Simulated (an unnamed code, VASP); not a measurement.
Two plane-wave programs on Ga2AsP

The input POSCAR:

```
Ga2AsP
1.0
    3.8916149012      0.0000000000      0.0000000000
    0.0000000000      3.8916149012      0.0000000000
    0.0000000000      0.0000000000      5.4970848711
P Ga As
1 2 1
Direct
    0.0000000000      0.0000000000      0.0000000000
    0.0000000000      0.5000000000      0.7585251818
    0.5000000000      0.0000000000      0.2414748182
    0.5000000000      0.5000000000      0.5000000000
```

File INCAR.step1:

```
PREC = Accurate
ENCUT = 520
ISMEAR = 0
SIGMA = 0.01
LREAL = False
LASPH = True
NELM = 100
NBANDS = 26
GGA = PE
ALGO = Normal
EDIFF = 1E-4
LWAVE = True
LCHARG = False
```

INCAR.step2

```
PREC = Accurate
ENCUT = 520
EDIFF = 1E-7
ISMEAR = 0
SIGMA = 0.01
LREAL = False
LASPH = True
NELM = 100
ALGO = Normal
ISIF = 2
LWAVE = False
LCHARG = True
METAGGA = R2SCAN
LMIXTAU = True
LELF = True
LVHAR = True
NBANDS = 26
ISTART = 1
```

The input KPOINTS:

```
Automatic mesh
0
Gamma
  6 6 4
```

Input for the unnamed code:

```yaml
crystal:
  lattice:
    - [3.8916149012, 0.0, 0.0]
    - [0.0, 3.8916149012, 0.0]
    - [0.0, 0.0, 5.4970848711]
  atoms:
    - { symbol: P, position: [0.0, 0.0, 0.0] }
    - { symbol: Ga, position: [0.0, 0.5, 0.7585251818] }
    - { symbol: As, position: [0.5, 0.5, 0.5] }
    - { symbol: Ga, position: [0.5, 0.0, 0.2414748182] }
kpoints:
  mp_grid: { grid: [6, 6, 4] }
hamiltonian:
  xc: r2scan
scf:
  occupations: { method: fixed }
  n_extra_bands: 5
output:
  forces: true
  stress: true
  eigenvalues: true
```

Alike in both runs: task single point; functional r2SCAN; k mesh 6 × 6 × 4; no spin polarisation.

|  | VASP | unnamed code |
| --- | --- | --- |
| version | VASP 6.6.1 | unnamed code |
| potentials or method | VASP PAW PBE potentials, release 64 (P, Ga_d, As) | plane waves, PAW |
| plane-wave cutoff (eV) | 520 | 500 |
| occupations | gaussian, width 0.01 eV | fixed |
| valence electrons in the cell | 36 | 46 |

VASP gave:

```
gap on the k mesh at the Fermi level (eV) : 1.49
pressure (GPa)                            : 2.7
rms of the force components (eV/Å)        : 0.012
```

Task: What did the unnamed code give for the same quantities?

Result: gap on the k mesh at the Fermi level (eV): 1.49; pressure (GPa): 2.6; rms of the force components (eV/Å): 0.006.

VASP's potentials were made for PBE, not for r2SCAN. VASP's potentials hold 36 valence electrons a cell and the unnamed code's 46, so a difference there can come from the potentials and not from the codes.

Cost of the runs:

- unnamed code: 7.6 s of wall time on 2 threads of an Arm Neoverse V2, started by `dft run input.yaml --threads 2 --pin off --max-ram 2764MiB --backend cpu --events-out ev --progress --plain --runs-dir out`.

Each time is that of a single run on a shared host, so it is rough. A run may also have computed things that aren't shown. The unnamed code was a development build. These times show the scale of the cost.
